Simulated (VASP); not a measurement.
**LiBeF3: relaxation of cell and atoms with PBE**

LiBeF3:

```
Li Be F
1.0
     3.61126    0.00000    0.00000
     0.00000    3.61126    0.00000
     0.00000    0.00000    3.61126
Li Be F
1 1 3
Direct
  0.50000 0.50000 0.50000
  0.00000 0.00000 0.00000
  0.00000 0.50000 0.50000
  0.50000 0.00000 0.50000
  0.50000 0.50000 0.00000
```

The cell was generated, and may not be a known phase.

* Program: VASP 6.6.1
* Task: relaxation of cell and atoms
* Functional: PBE
* Potentials or basis: VASP PAW PBE potentials, release 64 (Li_sv, Be, F)
* Cutoff: 750 eV
* k mesh: 6 × 6 × 6
* Occupations: gaussian, width 0.1 eV
* Spin: no spin polarisation
* Dipole correction: no
* Further INCAR settings: ALGO = Normal; EDIFF = 1e-07; IBRION = 2; EDIFFG = -0.04; NSW = 90; ISIF = 3

| Property | Result |
| --- | --- |
| Relaxed volume | 8.87 Å³/atom |
| Relaxed cell | a = 3.540 Å, b = 3.540 Å, c = 3.540 Å, α = 90.00°, β = 90.00°, γ = 90.00° |
| Space group after relaxing (to 0.1 Å) | Pm-3m (No. 221) |
| Energy gained by relaxing | 9.4 meV/atom |
| Ionic steps | 3 |
| Pressure after relaxing | 0.0 GPa |
| Band gap on the k mesh | 1.59 eV (least direct gap 1.94 eV) |

The path:
```tsv
step	energy change (eV)	largest force (eV/Å)	pressure (GPa)	volume (Å³)
1	0.0000	0.0000	-5.16	47.10
2	-0.0434	0.0000	-1.54	45.06
3	-0.0470	0.0000	-0.05	44.34
```

Final structure:
```yaml
crystal:
  lattice:
    - [3.53954, 0.00000, 0.00000]
    - [0.00000, 3.53954, 0.00000]
    - [0.00000, 0.00000, 3.53954]
  atoms:
    - { symbol: Li, position: [0.50000, 0.50000, 0.50000] }
    - { symbol: Be, position: [0.00000, 0.00000, 0.00000] }
    - { symbol: F, position: [0.00000, 0.50000, 0.50000] }
    - { symbol: F, position: [0.50000, 0.00000, 0.50000] }
    - { symbol: F, position: [0.50000, 0.50000, 0.00000] }
```

Levels at points of the mesh, in eV from the valence-band top:
```
           k point  band 10  band 11  band 12  band 13  band 14  band 15  band 16  band 17
(0.00, 0.00, 0.00)    -0.99    -0.35    -0.35    -0.35     1.59     8.87     8.87     8.87
(0.50, 0.00, 0.00)    -1.46    -1.40    -0.48    -0.48     4.77     5.40     8.09     8.09
(0.50, 0.50, 0.00)    -1.56    -1.56    -0.23    -0.02     5.07     7.03     7.03     7.31
(0.50, 0.50, 0.50)    -0.22     0.00     0.00     0.00     3.18     8.24     8.24     8.24
```

Wall time 57 s on 1 thread of Intel Xeon 8481C, with other jobs on the host, peak memory 0.19 GiB.

A k mesh can miss the band edges.
